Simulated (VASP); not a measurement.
Runs of VASP 6.6.1 on AlIr. The structure is that of space group Fm-3m (No. 225), or close to it. The cells are those of the table. The cell was generated, and may not be a known phase.

```csv
task,cell,k mesh,smearing,gap on the mesh (eV),pressure (GPa)
single point,"a = 3.245 Å, angles 60.0°, 2 atoms",6 × 6 × 6,gaussian 0.1 eV,0.65,(a)
relaxation of cell and atoms,"relaxed from a = 3.571 Å, angles 60.0°, 2 atoms",12 × 12 × 12,gaussian 0.02 eV,none,0.0
single point,"a = 3.571 Å, angles 60.0°, 2 atoms",6 × 6 × 6,gaussian 0.1 eV,0.42,0.3
single point,"a = 3.571 Å, angles 60.0°, 2 atoms",18 × 18 × 18,gaussian 0.1 eV,-,(b)
```

Alike in all rows: level PBE; potentials or basis VASP PAW PBE potentials, release 64 (Al, Ir); no spin polarisation; cutoff (eV) 500.

Fill in the values left out.

(a) 84.4; (b) 0.1.

Caveats: spin-orbit coupling is left out, which moves the levels of the heavy elements; the cell stands under pressure (at least some runs).

A k mesh can miss the band edges, and the runs leave out spin-orbit coupling on Ir.

A gap of «none» marks levels without a gap at the run's occupations.

Wall-clock times with 2 atoms in the input: PBE single point (3 runs), 2.6 s to 1.8 min each; PBE cell relaxation, 46 s. They ran on one MPI rank of various AMD EPYC and Intel Xeon processors. Launch command: `mpirun -np 1 vasp_std > vasp.out`. This isn't a like-for-like benchmark. The hosts were shared with other jobs, which can slow a run.
